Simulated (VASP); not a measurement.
Wanted: the native input for a VASP 6.6.1 run.

```yaml
Task: single point
Functional: PBE
Potentials_or_basis: VASP PAW PBE potentials, release 64 (Fe)
Cutoff: 600 eV
k_mesh: 8 × 8 × 4
Occupations: fermi-dirac, width 0.1 eV
Spin: collinear spin, ferromagnetic start
Starting_moments: "[2.2, 2.2] μB"
Dipole_correction: no
Further_INCAR_settings: ALGO = Normal; EDIFF = 1e-06; NBANDS = 19
```

The structure of Fe lies in POSCAR:

```
Fe
1.0
   -1.4165000000      1.4165000000      1.4165000000
    1.4165000000     -1.4165000000      1.4165000000
    2.8330000000      2.8330000000     -2.8330000000
Fe
2
Direct
   -0.0247087893     -0.0247087893     -0.2500000000
    0.0247087893      0.0247087893      0.2500000000
```

The input as run:

INCAR

```
PREC = Accurate
ENCUT = 600
EDIFF = 1E-6
ISMEAR = -1
SIGMA = 0.1
LREAL = False
LASPH = True
NELM = 200
ALGO = Normal
ISIF = 2
LWAVE = False
LCHARG = True
ISPIN = 2
MAGMOM = 2.2 2.2
LORBIT = 11
LMAXMIX = 4
GGA = PE
LELF = True
LVHAR = True
NBANDS = 19
GGA_COMPAT = False
```

KPOINTS

```
Automatic mesh
0
Gamma
  8 8 4
```

Potentials or basis: VASP PAW PBE potentials, release 64 (Fe).

Command:

```bash
$ cat potpaw_PBE.64/Fe/POTCAR > POTCAR
$ mpirun -np 1 vasp_std > vasp.out
```

Results of the run:

```yaml
Pressure: -0.6 GPa
Largest_force: 0.588 eV/Å
Net_moment: 4.22 μB per cell
Site_moments: Fe +2.11 μB
Valence_electrons_inside_the_program's_atomic_spheres: Fe 7.27
```

Caveat: the k points lie up to 0.39 Å⁻¹ apart.

It took 54 s on 1 thread of Intel Xeon 8481C (shared host), peak memory 0.18 GiB.
